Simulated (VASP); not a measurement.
Wanted: the native input for a VASP 6.6.1 run.

| Property | Result |
| --- | --- |
| Task | single point |
| Functional | PBEsol |
| Dispersion | D3(BJ) |
| Potentials or basis | VASP PAW PBE potentials, release 64 (P) |
| Cutoff | 520 eV |
| k mesh | 12 × 12 × 12 |
| Occupations | gaussian, width 0.15 eV |
| Spin | no spin polarisation |
| Dipole correction | no |
| Further INCAR settings | ALGO = Normal; EDIFF = 1e-06; NBANDS = 8 |

The structure of P lies in POSCAR:

```
P
1.0
    4.4865501003      0.0000000000      0.0000000000
    0.0000000000      4.4865501003      0.0000000000
    0.0000000000      0.0000000000      4.3780000000
P
1
Direct
    0.0000000000      0.0000000000      0.0000000000
```

This cell differs from its parent crystal: strain +0.050 along x and y, +0.000 along z.

These files were run (other wordings do the same):

INCAR

```
SYSTEM = P
PREC = Accurate ; ENCUT = 520
EDIFF = 1E-6 ; ISMEAR = 0
SIGMA = 0.15 ; LREAL = .FALSE.
LASPH = .TRUE. ; NELM = 60
ALGO = Normal ; ISIF = 2
LWAVE = .FALSE. ; LCHARG = .FALSE.
GGA = PS ; IVDW = 12
NBANDS = 8
```

KPOINTS

```
Automatic mesh
0
G
  12 12 12
  0 0 0
```

Potentials or basis: VASP PAW PBE potentials, release 64 (P).

Command:

```bash
$ cat potpaw_PBE.64/P/POTCAR > POTCAR
$ mpirun -np 1 vasp_std > vasp.out
```

It gave:

```json
{"Pressure": "-3.2 GPa", "Band gap on the k mesh": "zero (an odd number of electrons rules out a gap without spin polarisation)", "Dispersion energy per atom": "-0.072 eV"}
```

Caveat: the cell differs from its parent crystal (strain +0.050 along x and y, +0.000 along z); the cell stands under tension; the nearest neighbours stand farther apart than a usual bond; the PAW data sets were made with another functional, which shifts forces and pressure a little; an odd number of electrons without spin polarisation forces a metal; a magnetic or distorted state may lie lower.

Wall time 72 s on 1 thread of AMD EPYC 9R14 (Zen 4) (shared host), peak memory 0.25 GiB.
